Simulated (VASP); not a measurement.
The system is Al.

```
Al
1.0
     2.86335    0.00000    0.00000
    -1.43167    2.47973    0.00000
     0.00000    0.00000    4.67585
Al
2
Cartesian
  0.0000 1.6532 1.1690
  1.4317 0.8266 3.5069
```

This isn't the form of Al at room conditions, which is fcc.

| Property | Result |
| --- | --- |
| Program | VASP 6.6.1 |
| Task | relaxation of cell and atoms |
| Functional | LDA |
| Potentials or basis | VASP PAW LDA potentials, release 64 (Al) |
| Cutoff | 500 eV |
| k mesh | 18 × 18 × 10 |
| Occupations | gaussian, width 0.1 eV |
| Spin | no spin polarisation |

At the start: pressure -2.9 GPa; volume 16.60 Å³/atom.

Question: How do energy, volume and symmetry change on relaxing?

Answer: Over 9 steps the energy falls by 6.1 meV/atom and the volume is 15.95 Å³/atom (-3.9 %); space group P6_3/mmc (No. 194, to 0.1 Å) before and after.

The path:
| step | energy change (eV) | largest force (eV/Å) | pressure (GPa) | volume (Å³) |
| --- | --- | --- | --- | --- |
| 1 | 0.0000 | 0.0000 | -2.91 | 33.20 |
| 2 | -0.0121 | 0.0000 | 0.34 | 31.77 |
| 3 | -0.0122 | 0.0000 | 0.00 | 31.90 |
| 4 | -0.0122 | 0.0000 | -0.06 | 31.93 |
| 5 | -0.0122 | 0.0000 | -0.06 | 31.93 |
| 6 | -0.0122 | 0.0000 | -0.05 | 31.93 |
| 7 | -0.0122 | 0.0000 | -0.05 | 31.93 |
| 8 | -0.0122 | 0.0000 | 0.06 | 31.88 |
| 9 | -0.0122 | 0.0000 | 0.00 | 31.90 |

Final structure:
```
CELL_PARAMETERS angstrom
2.82936 0.00000 0.00000
-1.41468 2.45030 0.00000
0.00000 0.00000 4.60203
ATOMIC_POSITIONS crystal
Al 0.33333 0.66667 0.25000
Al 0.66667 0.33333 0.75000
```

Cost: the LDA cell relaxation behind this (2 atoms in its input) took 1.7 min (wall time) on one MPI rank of Intel Xeon 8481C. The command was `mpirun -np 1 vasp_std > vasp.out`. The host was shared with other jobs, which can slow a run.
